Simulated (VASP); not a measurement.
# Ir in VASP: single point with PBE

Aim: the single point of Ir with PBE.

All numbers are computed with VASP 6.6.1; they aren't measurements. Logs are shortened: lines on timing, memory, paths and dates and some standing lists are left out, and cuts for length are marked.

## Step 1: The cell of the first run

The typed cell holds 2 atoms: a = 3.535 Å, b = 3.535 Å, c = 3.605 Å, α = 90.00°, β = 90.00°, γ = 135.48°.

## Step 2: Single point, PBE, collinear spin

INCAR

```
SYSTEM = Ir
PREC = Accurate
ENCUT = 520
EDIFF = 1E-6
ISMEAR = -1
SIGMA = 0.05
LREAL = .False.
LASPH = .True.
NELM = 150
ALGO = Normal
ISIF = 2
LWAVE = .False.
LCHARG = .False.
ISPIN = 2
MAGMOM = 1 1
LORBIT = 11
LMAXMIX = 4
GGA = PE
NBANDS = 20
ISYM = 0
KPAR = 4
```

KPOINTS

```
Automatic mesh
0
Gamma
  14 14 9
  0 0 0
```

POSCAR

```
Ir
1.0
   -2.1370071472      2.4893388403      1.3156364852
    2.4893388403     -2.1370071472      1.3156364852
    2.5044572726      2.5044572726     -0.6703403441
Ir
2
Direct
    0.0224366981      0.9775633019      0.0000000000
    0.7275633019      0.2724366981      0.5000000000
```

Potentials or basis: VASP PAW PBE potentials, release 64 (Ir).

On the command line:

```console
$ cat potpaw_PBE.64/Ir/POTCAR > POTCAR
$ mpirun -np 4 vasp_std > vasp.out
```

OUTCAR:

```text
SYSTEM = Ir
   PREC = Accurate
   ENCUT = 520
   EDIFF = 1E-6
   ISMEAR = -1
   LREAL = .False.
   LASPH = .True.
   NELM = 150
   ISIF = 2
   ISPIN = 2
   LORBIT = 11
   GGA = PE
   ISYM = 0

 ion  position               nearest neighbor table
   1  0.022  0.978  0.000-   2 2.62   2 2.62   2 2.62   2 2.62   2 2.64   2 2.64
   2  0.728  0.272  0.500-   1 2.62   1 2.62   1 2.62   1 2.62   1 2.64   1 2.64

IMPORTANT INFORMATION: All symmetrisations will be switched off!
NOSYMM: (Re-)initialisation of all symmetry stuff for point group C_1.

----------------------------------------------------------------------------------------

                                     Primitive cell

  volume of cell :      31.5799

  direct lattice vectors                    reciprocal lattice vectors
    -2.137007147  2.489338840  1.315636485    -0.058975335  0.157177975  0.366894696
     2.489338840 -2.137007147  1.315636485     0.157177975 -0.058975335  0.366894696
     2.504457273  2.504457273 -0.670340344     0.192736388  0.192736388 -0.051615426

  length of vectors
     3.534756961  3.534756961  3.604714779     0.403478282  0.403478282  0.277414460

  position of ions in fractional coordinates (direct lattice)
     0.022436698  0.977563302  0.000000000
     0.727563302  0.272436698  0.500000000

  ion indices of the primitive-cell ions
   primitive index   ion index
                 1           1
                 2           2

----------------------------------------------------------------------------------------

 KPOINTS: Automatic mesh

Automatic generation of k-mesh.
 Grid dimensions read from file:
 generate k-points for:   14   14    9

 Generating k-lattice:

  Cartesian coordinates                     Fractional coordinates (reciprocal lattice)
    -0.004212524  0.011226998  0.026206764     0.071428571 -0.000000000 -0.000000000
     0.011226998 -0.004212524  0.026206764    -0.000000000  0.071428571 -0.000000000
     0.021415154  0.021415154 -0.005735047     0.000000000  0.000000000  0.111111111

  Length of vectors
     0.028819877  0.028819877  0.030823829

  Shift w.r.t. Gamma in fractional coordinates (k-lattice)
     0.000000000  0.000000000  0.000000000

 Subroutine IBZKPT returns following result:
 ===========================================

 Found    884 irreducible k-points:

 Following reciprocal coordinates:
            Coordinates               Weight
  0.000000  0.000000  0.000000      1.000000
  0.071429 -0.000000  0.000000      2.000000
[... 63 lines left out ...]
  Fermi-wavevector in a.u.,A,eV,Ry     =   1.357362  2.565042 25.067790  1.842431
  Thomas-Fermi vector in A             =   2.484286
   LORBIT       =     11    0 simple, 1 ext, 2 COOP (PROOUT), +10 PAW based schemes
   GGA     = PE    functional components
   LHFCALC =     F    Hartree Fock is set to
   AEXX    =    0.0000 exact exchange contribution
   IVDW    =     0    specifies the selected vdW correction
   LEPSILON=     F    determine dielectric tensor
   LRPA    =     F    only Hartree local field effects (RPA)
 spin polarized calculation
  energy-cutoff  :      520.00
  volume of cell :       31.58
 maximum number of plane-waves:       868
   NGX = 13   NGY = 13   NGZ = 13

 number of electron      18.0000000 magnetization       0.0015587

 number of electron      18.0000000 magnetization      -0.0000132

 Free energy of the ion-electron system (eV)
  ---------------------------------------------------
  ext. energy  EPLUGINS =         0.00000000
  ---------------------------------------------------
  free energy    TOTEN  =       -16.84100113 eV

  energy without entropy =      -16.82358062  energy(sigma->0) =      -16.83229088

 E-fermi :   8.3399     XC(G=0): -13.2405

 val. band max:        8.3396943528   @ k =  -0.2857   0.1429  -0.4444
 cond. band min:       8.3399650381   @ k =  -0.1429   0.2857  -0.4444
 fundamental gap:      0.0002706853
 Fermi energy:         8.3398862438

 spin component 1

 k-point     1 :       0.0000    0.0000    0.0000
  band No.  band energies     occupation
      1      -1.3401      1.00000
      2       1.7709      1.00000
      3       2.8306      1.00000
      4       3.3804      1.00000
      5       4.5455      1.00000
      6       6.6298      1.00000
[... 541 lines left out ...]
     19      27.1876      0.00000
     20      28.3752      0.00000

 [... further k-points ...]

 spin component 2

 k-point     1 :       0.0000    0.0000    0.0000
  band No.  band energies     occupation
      1      -1.3401      1.00000
      2       1.7709      1.00000
      3       2.8306      1.00000
      4       3.3804      1.00000
      5       4.5455      1.00000
      6       6.6297      1.00000
[... 541 lines left out ...]
     19      27.1877      0.00000
     20      28.3926      0.00000

 [... further k-points ...]

------------------------ aborting loop because EDIFF is reached ----------------------------------------

  FORCE on cell =-STRESS in cart. coord.  units (eV):
  Direction    XX          YY          ZZ          XY          YZ          ZX
  --------------------------------------------------------------------------------------
  -------------------------------------------------------------------------------------
  Total        0.0476132      0.0476128      0.0816599      0.0080092      0.0020473      0.0020471
  in kB        2.4156134      2.4155954      4.1429436      0.4063411      0.1038688      0.1038574
  external PRESSURE =       2.9913841 kB  Pullay stress =       0.0000000 kB

 VOLUME and BASIS-vectors are now :
 -----------------------------------------------------------------------------
  energy-cutoff  :      520.00
  volume of cell :       31.58
      direct lattice vectors                 reciprocal lattice vectors
    -2.137007147  2.489338840  1.315636485    -0.058975335  0.157177975  0.366894696
     2.489338840 -2.137007147  1.315636485     0.157177975 -0.058975335  0.366894696
     2.504457273  2.504457273 -0.670340344     0.192736388  0.192736388 -0.051615426

 POSITION                                       TOTAL-FORCE (eV/Angst)
 -----------------------------------------------------------------------------------
      2.38554     -2.03321      1.31564         0.016121     -0.016121     -0.000000
      0.37561      2.48118      0.98047        -0.016121      0.016121      0.000000
 -----------------------------------------------------------------------------------
    total drift:                               -0.000049      0.000048     -0.000000

  FREE ENERGIE OF THE ION-ELECTRON SYSTEM (eV)
  ---------------------------------------------------
  free  energy   TOTEN  =       -16.8410011314 eV

  energy  without entropy=      -16.8235806250  energy(sigma->0) =      -16.83229088

 total charge

# of ion       s       p       d       tot
------------------------------------------
    1        0.699   0.625   6.979   8.304
    2        0.699   0.625   6.979   8.304
--------------------------------------------------
tot          1.399   1.251  13.958  16.608

 magnetization (x)

# of ion       s       p       d       tot
------------------------------------------
    1       -0.000  -0.000  -0.000  -0.000
    2       -0.000  -0.000  -0.000  -0.000
--------------------------------------------------
tot         -0.000  -0.000  -0.000  -0.000
```

It took 6 min on 4 MPI ranks of Intel Xeon Platinum 8259CL at 2.50GHz (Skylake/Cascade Lake), shared host; peak memory 0.78 GiB.

Results:

```
Free energy                                           : -16.8410 eV
Pressure                                              : 0.3 GPa
Largest force                                         : 0.023 eV/Å
Band gap on the k mesh                                : zero (filled and empty bands overlap)
Net moment                                            : 0.00 μB per cell
Valence electrons inside the program's atomic spheres : Ir 8.30
```

Forces in eV/Å, atoms in the order of the input:
```
Ir   0.016 -0.016  0.000
Ir  -0.016  0.016  0.000
```

Stress tensor (GPa, compression positive):
```
0.24 0.04 0.01
0.04 0.24 0.01
0.01 0.01 0.41
```

Caveat: spin-orbit coupling is left out, which moves the levels of the heavy elements.
